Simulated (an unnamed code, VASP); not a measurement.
## Two plane-wave programs on Ga2Sb

```
Ga Sb
1.0
     5.11734    0.00000    0.00000
    -2.55867    4.43175    0.00000
     0.00000    0.00000    6.39446
Ga Sb
4 2
Cartesian
  2.5587 1.4772 1.5986
  0.0000 2.9545 4.7958
  0.0000 0.0000 3.1972
  0.0000 0.0000 0.0000
  2.5587 1.4772 4.7958
  0.0000 2.9545 1.5986
```

Alike in both runs: task single point; functional PBE; k mesh 6 × 6 × 4; occupations gaussian, width 0.1 eV; no spin polarisation.

|  | VASP | unnamed code |
| --- | --- | --- |
| version | VASP 6.6.1 | unnamed code |
| potentials or method | VASP PAW PBE potentials, release 64 (Ga_d, Sb), cutoff 520 eV | scalar-relativistic, plane waves, PAW |
| valence electrons in the cell | 62 | 82 |

|  | VASP | unnamed code | unnamed code less VASP |
| --- | --- | --- | --- |
| gap on the k mesh at the Fermi level (eV) | none | none | - |
| pressure (GPa) | -2.1 | -2.1 | -0.01 |
| traceless stress, the component that is largest in VASP (GPa) | -0.55 | -0.54 | +0.014 |

A gap of «none» marks a metal or a gap that the smearing closes. VASP's potentials hold 62 valence electrons a cell and the unnamed code's 82, so a difference there can come from the potentials and not from the codes.

Spin-orbit coupling is off throughout.
